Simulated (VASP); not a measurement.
# Cd (Im-3m) in VASP: relaxation of cell and atoms with PBEsol

Aim: the relaxation of cell and atoms of Cd with PBEsol.

Program: VASP 6.6.1. These are calculated values, not measurements. Logs are shortened: lines on timing, memory, paths and dates and some standing lists are left out, and cuts for length are marked.

### Step 1. The cell of the first run

Symmetry: Im-3m, No. 229, cubic system. Conventional cell: a = 3.254 Å, b = 3.254 Å, c = 3.254 Å, α = 90.00°, β = 90.00°, γ = 90.00°. Within 3.7 Å of Cd (site symmetry m-3m) lie 14 Cd at 2.82 to 3.25 Å.

This isn't the form of Cd at room conditions, which is hcp.

### Step 2. Relaxation of cell and atoms, PBEsol, target pressure 21 GPa, at which the enthalpy is minimised

Contents of INCAR:

```
PREC = Accurate
ENCUT = 500
EDIFF = 1E-7
ISMEAR = -1
SIGMA = 0.08
LREAL = F
LASPH = T
NELM = 120
ALGO = Normal
ISIF = 3
LWAVE = F
LCHARG = F
GGA = PS
IBRION = 2
NSW = 32
EDIFFG = -0.005
PSTRESS = 210.0
GGA_COMPAT = F
NELMIN = 4
```

Contents of KPOINTS:

```
Automatic mesh
0
Gamma
  17 17 17
```

Contents of POSCAR:

```
Cd
1.0
   -1.6268420208      1.6268420208      1.6268420208
    1.6268420208     -1.6268420208      1.6268420208
    1.6268420208      1.6268420208     -1.6268420208
Cd
1
Direct
    0.0000000000      0.0000000000      0.0000000000
```

Potentials or basis: VASP PAW PBE potentials, release 64 (Cd).

Started as:

```sh
$ cat potpaw_PBE.64/Cd/POTCAR > POTCAR
$ mpirun -np 1 vasp_std > vasp.out
```

OUTCAR:

```text
PREC = Accurate
   ENCUT = 500
   EDIFF = 1E-7
   ISMEAR = -1
   LREAL = F
   LASPH = T
   NELM = 120
   ISIF = 3
   GGA = PS
   IBRION = 2
   NSW = 32
   EDIFFG = -0.005
   PSTRESS = 210.0
   NELMIN = 4

 ion  position               nearest neighbor table
   1  0.000  0.000  0.000-

  LATTYP: Found a body centered cubic cell.
 ALAT       =     3.2536840416

  Lattice vectors:

 A1 = (  -1.6268420208,   1.6268420208,   1.6268420208)
 A2 = (   1.6268420208,  -1.6268420208,   1.6268420208)
 A3 = (   1.6268420208,   1.6268420208,  -1.6268420208)

Analysis of symmetry for initial positions (statically):
=====================================================================
 Subroutine PRICEL returns:
 Original cell was already a primitive cell.

 Routine SETGRP: Setting up the symmetry group for a
 body centered cubic supercell.

 Subroutine GETGRP returns: Found 48 space group operations
 (whereof 48 operations were pure point group operations)
 out of a pool of 48 trial point group operations.

The static configuration has the point symmetry O_h .

Analysis of symmetry for dynamics (positions and initial velocities):
=====================================================================
 Subroutine PRICEL returns:
 Original cell was already a primitive cell.

 Routine SETGRP: Setting up the symmetry group for a
 body centered cubic supercell.

 Subroutine GETGRP returns: Found 48 space group operations
 (whereof 48 operations were pure point group operations)
 out of a pool of 48 trial point group operations.

The dynamic configuration has the point symmetry O_h .

 Subroutine INISYM returns: Found 48 space group operations
 (whereof 48 operations are pure point group operations),
 and found     1 'primitive' translations

----------------------------------------------------------------------------------------

                                     Primitive cell

  volume of cell :      17.2225

  direct lattice vectors                    reciprocal lattice vectors
    -1.626842021  1.626842021  1.626842021     0.000000000  0.307343918  0.307343918
     1.626842021 -1.626842021  1.626842021     0.307343918  0.000000000  0.307343918
     1.626842021  1.626842021 -1.626842021     0.307343918  0.307343918  0.000000000

  length of vectors
     2.817773036  2.817773036  2.817773036     0.434649937  0.434649937  0.434649937

  position of ions in fractional coordinates (direct lattice)
     0.000000000  0.000000000  0.000000000

  ion indices of the primitive-cell ions
   primitive index   ion index
                 1           1

----------------------------------------------------------------------------------------

 KPOINTS: Automatic mesh

Automatic generation of k-mesh.
 Grid dimensions read from file:
 generate k-points for:   17   17   17

 Generating k-lattice:

  Cartesian coordinates                     Fractional coordinates (reciprocal lattice)
     0.000000000  0.018079054  0.018079054     0.058823529  0.000000000  0.000000000
     0.018079054  0.000000000  0.018079054     0.000000000  0.058823529  0.000000000
     0.018079054  0.018079054  0.000000000     0.000000000  0.000000000  0.058823529

  Length of vectors
     0.025567643  0.025567643  0.025567643

  Shift w.r.t. Gamma in fractional coordinates (k-lattice)
     0.000000000  0.000000000  0.000000000

 Subroutine IBZKPT returns following result:
 ===========================================

 Found    165 irreducible k-points:

 Following reciprocal coordinates:
            Coordinates               Weight
  0.000000  0.000000  0.000000      1.000000
  0.058824  0.000000  0.000000     12.000000
  0.117647  0.000000  0.000000     12.000000
  0.176471  0.000000  0.000000     12.000000
  0.235294  0.000000  0.000000     12.000000
  0.294118  0.000000  0.000000     12.000000
[... 16 lines left out ...]
  0.411765  0.117647  0.000000     48.000000
  0.176471  0.176471  0.000000     24.000000
 [... further k-points ...]
   k-points           NKPTS =    165   k-points in BZ     NKDIM =    165   number of bands    NBANDS=     10
   number of dos      NEDOS =    301   number of ions     NIONS =      1
   total plane-waves  NPLWV =  13824
   dimension x,y,z NGX =    24 NGY =   24 NGZ =   24
   dimension x,y,z NGXF=    48 NGYF=   48 NGZF=   48
   ions per type =               1
   NGX,Y,Z   is equivalent  to a cutoff of  14.16, 14.16, 14.16 a.u.
   NGXF,Y,Z  is equivalent  to a cutoff of  28.32, 28.32, 28.32 a.u.
 SYSTEM =  unknown system
   PREC   = accura    normal or accurate (medium, high low for compatibility)
   ISTART =      0    job   : 0-new  1-cont  2-samecut
   ICHARG =      2    charge: 1-file 2-atom 10-const
   ISPIN  =      1    spin polarized calculation?
   LNONCOLLINEAR =      F non collinear calculations
   LSORBIT =      F    spin-orbit coupling
   LASPH  =      T    aspherical Exc in radial PAW
   ENCUT  =  500.0 eV  36.75 Ry    6.06 a.u.   5.14  5.14  5.14*2*pi/ulx,y,z
   NELM   =    120;   NELMIN=  4; NELMDL= -5     # of ELM steps
   EDIFF  = 0.1E-06   stopping-criterion for ELM
   LREAL  =      F    real-space projection
   EDIFFG = -.5E-02   stopping-criterion for IOM
   NSW    =     32    number of steps for IOM
   IBRION =      2    ionic relax: 0-MD 1-quasi-New 2-CG
   NFREE  =      1    steps in history (QN), initial steepest desc. (CG)
   ISIF   =      3    stress and relaxation
   ISYM   =      2    0-nonsym 1-usesym 2-fastsym
   POTIM  = 0.5000    time-step for ionic-motion
   TEBEG  =    0.0;   TEEND  =   0.0 temperature during run
   PSTRESS=  210.0 pullay stress
   NELECT =      12.0000    total number of electrons
   NUPDOWN=      -1.0000    fix difference up-down
   EMIN   =  10.00;   EMAX   =-10.00  energy-range for DOS
   EFERMI =   0.00;   METHOD = LEGACY
   ISMEAR =    -1;   SIGMA  =   0.08  broadening in eV -4-tet -1-fermi 0-gaus
   EFERMI_NEDOS =   21; number of points for ismear=-14 and -15
   IALGO  =     38    algorithm
   IMIX   =      4    mixing-type and parameters
     AMIX     =   0.40;   BMIX     =  1.00
     AMIX_MAG =   1.60;   BMIX_MAG =  1.00
  volume/ion in A,a.u.               =      17.22       116.22
  Fermi-wavevector in a.u.,A,eV,Ry     =   1.451342  2.742639 28.659239  2.106395
  Thomas-Fermi vector in A             =   2.568850
   LORBIT       =      0    0 simple, 1 ext, 2 COOP (PROOUT), +10 PAW based schemes
   GGA     = PS    functional components
   LHFCALC =     F    Hartree Fock is set to
   AEXX    =    0.0000 exact exchange contribution
   IVDW    =     0    specifies the selected vdW correction
   LEPSILON=     F    determine dielectric tensor
   LRPA    =     F    only Hartree local field effects (RPA)
 conjugate gradient relaxation of ions
 non-spin polarized calculation
  energy-cutoff  :      500.00
  volume of cell :       17.22
 maximum number of plane-waves:       453
 NGX is ok and might be reduce to    24

--------------------------------------- Ionic step        1  -------------------------------------------

 number of electron      12.0000004 magnetization

 Free energy of the ion-electron system (eV)
  ---------------------------------------------------
  ext. energy  EPLUGINS =         0.00000000
  ---------------------------------------------------
  free energy    TOTEN  =        -0.90307724 eV

  energy without entropy =       -0.89631237  energy(sigma->0) =       -0.89969480

------------------------ aborting loop because EDIFF is reached ----------------------------------------

  FORCE on cell =-STRESS in cart. coord.  units (eV):
  Direction    XX          YY          ZZ          XY          YZ          ZX
  --------------------------------------------------------------------------------------
  -------------------------------------------------------------------------------------
  Total        2.3604237      2.3604237      2.3604237      0.0000000     -0.0000000     -0.0000000
  in kB      219.5858789    219.5858789    219.5858789      0.0000000     -0.0000000     -0.0000000
  external PRESSURE =       9.5858789 kB  Pullay stress =     210.0000000 kB
[... 59 lines left out ...]
  enthalpy is  TOTEN    =         1.3546928180 eV   P V=        2.2912132411

--------------------------------------- Ionic step        3  -------------------------------------------

 number of electron      12.0000005 magnetization

 Free energy of the ion-electron system (eV)
  ---------------------------------------------------
  ext. energy  EPLUGINS =         0.00000000
  ---------------------------------------------------
  free energy    TOTEN  =        -0.91674536 eV

  energy without entropy =       -0.90987028  energy(sigma->0) =       -0.91330782

 E-fermi :   4.9044     XC(G=0): -12.4500

 val. band max:        4.8774912727   @ k =  -0.4706   0.4706   0.1176
 cond. band min:       4.9671439626   @ k =  -0.4706  -0.4706   0.1765
 fundamental gap:      0.0896526899
 Fermi energy:         4.9043660449

 k-point     1 :       0.0000    0.0000    0.0000
  band No.  band energies     occupation
      1      -6.1760      2.00000
      2      -5.4169      2.00000
      3      -5.4169      2.00000
      4      -5.4169      2.00000
      5      -4.3826      2.00000
      6      -4.3826      2.00000
      7      21.2037      0.00000
      8      21.2037      0.00000
      9      21.2037      0.00000
     10      24.7258      0.00000
[... 287 lines left out ...]
 k-point    24 :       0.1765    0.1765    0.0000
  band No.  band energies     occupation
      1      -5.8099      2.00000
      2      -5.5385      2.00000
      3      -4.9122      2.00000
      4      -4.5950      2.00000
      5      -4.3104      2.00000
      6      -2.4381      2.00000
      7      12.6223      0.00000
      8      12.9923      0.00000
      9      17.3448      0.00000
     10      21.7472      0.00000

 [... further k-points ...]

------------------------ aborting loop because EDIFF is reached ----------------------------------------

  FORCE on cell =-STRESS in cart. coord.  units (eV):
  Direction    XX          YY          ZZ          XY          YZ          ZX
  --------------------------------------------------------------------------------------
  -------------------------------------------------------------------------------------
  Total        2.2711732      2.2711732      2.2711732     -0.0000000      0.0000000      0.0000000
  in kB      210.0394971    210.0394971    210.0394971     -0.0000000      0.0000000      0.0000000
  external PRESSURE =       0.0394971 kB  Pullay stress =     210.0000000 kB
[... 16 lines left out ...]
  FREE ENERGIE OF THE ION-ELECTRON SYSTEM (eV)
  ---------------------------------------------------
  free  energy   TOTEN  =        -0.9167453580 eV

  energy  without entropy=       -0.9098702760  energy(sigma->0) =       -0.91330782

  enthalpy is  TOTEN    =         1.3540007616 eV   P V=        2.2707461196

 reached required accuracy - stopping structural energy minimisation
```

It took 31 s on 1 thread of Intel Xeon (Emerald Rapids), shared host; peak memory 0.17 GiB.

What came out:

```
Free energy                                                : -0.9167 eV
Relaxed volume                                             : 17.32 Å³/atom
Relaxed cell                                               : a = 2.823 Å, b = 2.823 Å, c = 2.823 Å, α = 109.47°, β = 109.47°, γ = 109.47°
Space group after relaxing (to 0.1 Å)                      : Im-3m (No. 229)
Energy change on relaxing (the run minimises the enthalpy) : -13.7 meV/atom
Ionic steps                                                : 3
Pressure after relaxing                                    : 21.0 GPa
Band gap on the k mesh                                     : zero (bands 6 and 7 overlap by 3.58 eV)
```

Step by step:
```tsv
step	energy change (eV)	largest force (eV/Å)	pressure (GPa)	volume (Å³)
1	0.0000	0.0000	21.96	17.22
2	-0.0334	0.0000	19.60	17.48
3	-0.0137	0.0000	21.00	17.32
```

Final structure:
```cif
data_structure
_symmetry_space_group_name_H-M 'P 1'
_symmetry_Int_Tables_number 1
_cell_length_a 2.8233
_cell_length_b 2.8233
_cell_length_c 2.8233
_cell_angle_alpha 109.471
_cell_angle_beta 109.471
_cell_angle_gamma 109.471
_cell_volume 17.32
loop_
_atom_site_label
_atom_site_type_symbol
_atom_site_fract_x
_atom_site_fract_y
_atom_site_fract_z
_atom_site_occupancy
Cd1 Cd 0.00000 0.00000 0.00000 1
```

Caveat: the cell is relaxed towards a set pressure, so the run minimises the enthalpy, not the energy; the PAW data sets were made with another functional, which shifts forces and pressure a little.

The gap in the log of VASP goes by the Fermi energy; the results here count the filled bands.